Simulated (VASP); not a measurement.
Here is a VASP 6.6.1 calculation.

The input INCAR:

```
SYSTEM = NiO2
PREC = Accurate
ENCUT = 700
EDIFF = 1E-6
ISMEAR = 0
SIGMA = 0.05
LREAL = .FALSE.
LASPH = .TRUE.
NELM = 120
ALGO = Normal
ISIF = 2
LWAVE = .FALSE.
LCHARG = .FALSE.
NBANDS = 22
GGA_COMPAT = .FALSE.
```

KPOINTS

```
Automatic mesh
0
G
  12 12 6
  0 0 0
```

The input POSCAR:

```
NiO2
1.0
    2.7239885620      0.0000000000      0.0000000000
   -1.3619942810      2.3590432943      0.0000000000
    0.0000000000      0.0000000000      4.3267834318
Ni O
1 2
Direct
    0.0000000000      0.0000000000      0.5000000000
    0.6666666667      0.3333333333      0.7186230907
    0.3333333333      0.6666666667      0.2813769093
```

Potentials or basis: VASP PAW LDA potentials, release 64 (Ni_sv_GW, O).

Launch:

```console
$ cat potpaw_LDA.64/Ni_sv_GW/POTCAR potpaw_LDA.64/O/POTCAR > POTCAR
$ mpirun -np 1 vasp_std > vasp.out
```

**Question.** Estimate the largest force.

**Answer.** 0.031 eV/Å.

**Question.** What does it give for the pressure?

**Answer.** 4.0 GPa.

**Question.** Estimate the band gap on the k mesh.

**Answer.** 0.82 eV (least direct gap 1.03 eV).

Stress tensor (GPa, compression positive):
```
 6.81  0.00  0.00
 0.00  6.81  0.00
 0.00  0.00 -1.71
```

Caveat: the stress differs along the axes, from -2 to 7 GPa; the run has no spin polarisation. A k mesh can miss the band edges.

The LDA single point behind this (3 atoms in its input) took 40 s (wall time) on one MPI rank of Intel Xeon 6975P-C (Granite Rapids). The host was shared with other jobs.
